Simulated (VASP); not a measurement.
A run of VASP 6.6.1 is set up as follows.

Contents of INCAR:

```
PREC = Accurate
ENCUT = 520
EDIFF = 1E-7
ISMEAR = 0
SIGMA = 0.15
LREAL = False
LASPH = True
NELM = 80
ALGO = Normal
ISIF = 2
LWAVE = False
LCHARG = False
GGA = PE
IVDW = 12
NBANDS = 11
```

Contents of KPOINTS:

```
regular mesh
0
Gamma
  21 21 12
```

Contents of POSCAR:

```
C
1.0
    2.4646600538      0.0000000000      0.0000000000
   -1.2323300269      2.1344582183      0.0000000000
    0.0000000000      0.0000000000      3.5719697732
C
2
Direct
    0.3252186240      0.6666666667      0.0000000000
    0.6747813760      0.3333333333      0.0000000000
```

Potentials or basis: VASP PAW PBE potentials, release 64 (C).

Run with:

```bash
$ cat potpaw_PBE.64/C/POTCAR > POTCAR
$ mpirun -np 1 vasp_std > vasp.out
```

Question: What does it give for the largest force?

Answer: 2.164 eV/Å.

Question: What does it give for the dispersion energy per atom?

Answer: -0.145 eV.

Stress tensor (GPa, compression positive):
```
 1.86  4.03  0.00
 4.03  1.53  0.00
 0.00  0.00 -0.07
```

Caveat: the cell differs from its parent crystal (atoms displaced along a vibrational mode); forces of over 1 eV/Å act on the atoms, so gaps and moduli don't describe the material at rest.

Run time: the PBE+D3(BJ) single point behind this (2 atoms in its input) needed 3.1 min of wall time on one MPI rank of Intel Xeon Platinum 8259CL (Skylake/Cascade Lake). The host was shared with other jobs, which can slow a run.
